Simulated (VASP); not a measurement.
Write the native input for VASP 6.6.1 that does the following.

```
Task                   : single point
Functional             : RPBE
Potentials or basis    : VASP PAW PBE potentials, release 64 (Te)
Cutoff                 : 500 eV
k mesh                 : 5 × 5 × 5
Occupations            : fermi-dirac, width 0.05 eV
Spin                   : no spin polarisation
Dipole correction      : no
Further INCAR settings : ALGO = Normal; EDIFF = 1e-06; NBANDS = 16
```

The structure of Te lies in POSCAR:

```
Te
1.0
    6.2759384974      0.0000000000      0.0000000000
   -3.1379692487      5.4351221714      0.0000000000
    0.0000000000      0.0000000000      5.5389750480
Te
3
Direct
    0.1748769752      1.0000000000      0.3333333333
    1.0000000000      0.1748769752      0.6666666667
    0.8251230248      0.8251230248      0.0000000000
```

The input as run:

INCAR

```
PREC = Accurate
ENCUT = 500
EDIFF = 1E-6
ISMEAR = -1
SIGMA = 0.05
LREAL = F
LASPH = T
NELM = 120
ALGO = Normal
ISIF = 2
LWAVE = F
LCHARG = F
GGA = RP
NBANDS = 16
GGA_COMPAT = F
```

KPOINTS

```
regular mesh
0
Gamma
  5 5 5
```

Potentials or basis: VASP PAW PBE potentials, release 64 (Te).

Command:

```bash
$ cat potpaw_PBE.64/Te/POTCAR > POTCAR
$ mpirun -np 1 vasp_std > vasp.out
```

It gave:

```
Pressure               : 3.0 GPa
Largest force          : 1.566 eV/Å
Band gap on the k mesh : 1.89 eV
```

Caveat: the PAW data sets were made with another functional, which shifts forces and pressure a little; spin-orbit coupling is left out, which moves the levels of the heavy elements; this functional lacks dispersion, which binds layers or chains, so the pressure and a relaxed spacing across them are unreliable.

It took 87 s on 1 thread of Intel Xeon 8259CL, on a shared host, peak memory 0.29 GiB.
